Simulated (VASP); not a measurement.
## ZnF2: single point with PBE

ZnF2:

```
Zn F
1.0
     4.88686    0.00000    0.00000
     0.00000    4.88686    0.00000
     0.00000    0.00000    3.18627
Zn F
2 4
Direct
  0.00000 0.00000 0.00000
  0.50000 0.50000 0.50000
  0.30671 0.30671 0.00000
  0.19329 0.80671 0.50000
  0.69329 0.69329 0.00000
  0.80671 0.19329 0.50000
```

| Property | Result |
| --- | --- |
| Program | VASP 6.6.1 |
| Task | single point |
| Functional | PBE |
| Potentials or basis | VASP PAW PBE potentials, release 64 (Zn, F) |
| Cutoff | 600 eV |
| k mesh | 6 × 6 × 10 |
| Occupations | gaussian, width 0.05 eV |
| Spin | no spin polarisation |
| Dipole correction | no |
| Further INCAR settings | ALGO = Normal; EDIFF = 1e-06; NBANDS = 35 |

The pressure is -2.9 GPa, the largest force is 0.030 eV/Å and the band gap on the k mesh is 3.42 eV (least direct gap 3.49 eV).

Forces on the atoms (eV/Å):
```
Zn   0.000  0.000  0.000
Zn   0.000  0.000  0.000
F   -0.021 -0.021  0.000
F    0.021 -0.021  0.000
F    0.021  0.021  0.000
F   -0.021  0.021  0.000
```

Stress tensor (GPa, compression positive):
```
-3.04  0.00  0.00
 0.00 -3.04  0.00
 0.00  0.00 -2.76
```

Levels at points of the mesh, in eV from the valence-band top:
| k point | band 22 | band 23 | band 24 | band 25 | band 26 | band 27 | band 28 | band 29 | band 30 | band 31 |
| --- | --- | --- | --- | --- | --- | --- | --- | --- | --- | --- |
| (0.00, 0.00, 0.00) | -1.06 | -0.72 | -0.15 | -0.15 | -0.08 | 3.42 | 8.76 | 9.65 | 9.65 | 13.23 |
| (0.50, 0.00, 0.00) | -1.14 | -0.53 | -0.53 | -0.20 | -0.20 | 5.83 | 5.83 | 10.49 | 10.49 | 12.42 |
| (0.50, 0.50, 0.00) | -1.55 | -0.91 | -0.91 | -0.16 | -0.16 | 6.59 | 6.59 | 9.10 | 9.10 | 13.91 |
| (0.00, 0.00, 0.50) | -1.26 | -1.00 | -1.00 | -0.96 | -0.96 | 7.92 | 7.92 | 11.61 | 11.61 | 13.11 |
| (0.50, 0.00, 0.50) | -1.26 | -0.99 | -0.99 | 0.00 | 0.00 | 8.31 | 8.31 | 10.20 | 10.20 | 13.62 |
| (0.50, 0.50, 0.50) | -1.04 | -0.96 | -0.96 | -0.79 | -0.79 | 7.75 | 7.75 | 11.36 | 11.36 | 12.02 |

Run time: 93 s on 1 thread of AMD EPYC 9R45 96-Core Processor (Zen 5), with other jobs on the host, peak memory 0.26 GiB.

A k mesh can miss the band edges. Expect the measured gap to be larger: semilocal functionals such as PBE lack the derivative discontinuity.
